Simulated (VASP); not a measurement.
Write the native input for VASP 6.6.1 that does the following.

```yaml
Task: single point
Functional: r2SCAN
Potentials_or_basis: VASP PAW PBE potentials, release 64 (Ge_d, Co)
Cutoff: 520 eV
k_mesh: 10 × 10 × 5
Occupations: gaussian, width 0.1 eV
Spin: collinear spin, antiferromagnetic start
Starting_moments: "[0.0, 0.0, 0.0, 0.0, 0.0, 0.0, 2.0, -2.0] μB"
Dipole_correction: no
Further_INCAR_settings: ALGO = Normal; EDIFF = 1e-07; NBANDS = 65
```

The system is CoGe3.

```xyz
8
Lattice="3.9258 0.0000 0.0000 0.0000 3.9258 0.0000 0.0000 0.0000 7.8516" Properties=species:S:1:pos:R:3 pbc="T T T"
Ge    3.9258    1.9629    1.9629
Ge    1.9629    3.9258    1.9629
Ge    1.9629    1.9629    0.0000
Ge    3.9258    1.9629    5.8887
Ge    1.9629    3.9258    5.8887
Ge    1.9629    1.9629    3.9258
Co    3.9258    0.0000    0.0000
Co    3.9258    0.0000    3.9258
```

The input as run:

POSCAR

```
CoGe3
1.0
    3.9257872121      0.0000000000      0.0000000000
    0.0000000000      3.9257872121      0.0000000000
    0.0000000000      0.0000000000      7.8515744242
Ge Co
6 2
Direct
    1.0000000000      0.5000000000      0.2500000000
    0.5000000000      1.0000000000      0.2500000000
    0.5000000000      0.5000000000      0.0000000000
    1.0000000000      0.5000000000      0.7500000000
    0.5000000000      1.0000000000      0.7500000000
    0.5000000000      0.5000000000      0.5000000000
    1.0000000000      0.0000000000      0.0000000000
    1.0000000000      0.0000000000      0.5000000000
```

INCAR.step1

```
ALGO = Normal
EDIFF = 1E-4
ENCUT = 520
GGA = PE
ISMEAR = 0
ISPIN = 2
KPAR = 4
LASPH = True
LCHARG = False
LMAXMIX = 4
LREAL = False
LWAVE = True
MAGMOM = 0 0 0 0 0 0 2 -2
NBANDS = 65
NELM = 150
PREC = Accurate
SIGMA = 0.1
```

INCAR.step2

```
ALGO = Normal
EDIFF = 1E-7
ENCUT = 520
ISIF = 2
ISMEAR = 0
ISPIN = 2
ISTART = 1
KPAR = 4
LASPH = True
LCHARG = True
LMAXMIX = 4
LMIXTAU = True
LORBIT = 11
LREAL = False
LVHAR = True
LWAVE = False
MAGMOM = 0 0 0 0 0 0 2 -2
METAGGA = R2SCAN
NBANDS = 65
NELM = 150
PREC = Accurate
SIGMA = 0.1
```

KPOINTS

```
k-points
0
Gamma
  10 10 5
```

Potentials or basis: VASP PAW PBE potentials, release 64 (Ge_d, Co).

Run with:

```sh
$ cat potpaw_PBE.64/Ge_d/POTCAR potpaw_PBE.64/Co/POTCAR > POTCAR
$ cp INCAR.step1 INCAR
$ mpirun -np 4 vasp_std > vasp.out
$ cp INCAR.step2 INCAR
$ mpirun -np 4 vasp_std > vasp.out
```

It gave:

```yaml
Pressure: 5.4 GPa
Band_gap_on_the_k_mesh: zero (filled and empty bands overlap)
Net_moment: 0.00 μB per cell
Site_moments: Ge +0.00, -0.00 (each value once); Co +1.65, -1.65 μB
Valence_electrons_inside_the_program's_atomic_spheres: Ge 12.34, 12.33 (each value once); Co 8.03
```

Caveat: the cell stands under pressure; the antiferromagnetic order is the one typed at the start, and another may lie lower; the PAW data sets were made with another functional, which shifts forces and pressure a little.

Wall time 15 min on 4 MPI ranks on Intel(R) Xeon(R) 6975P-C (Granite Rapids) (shared host), peak memory 0.76 GiB a rank.
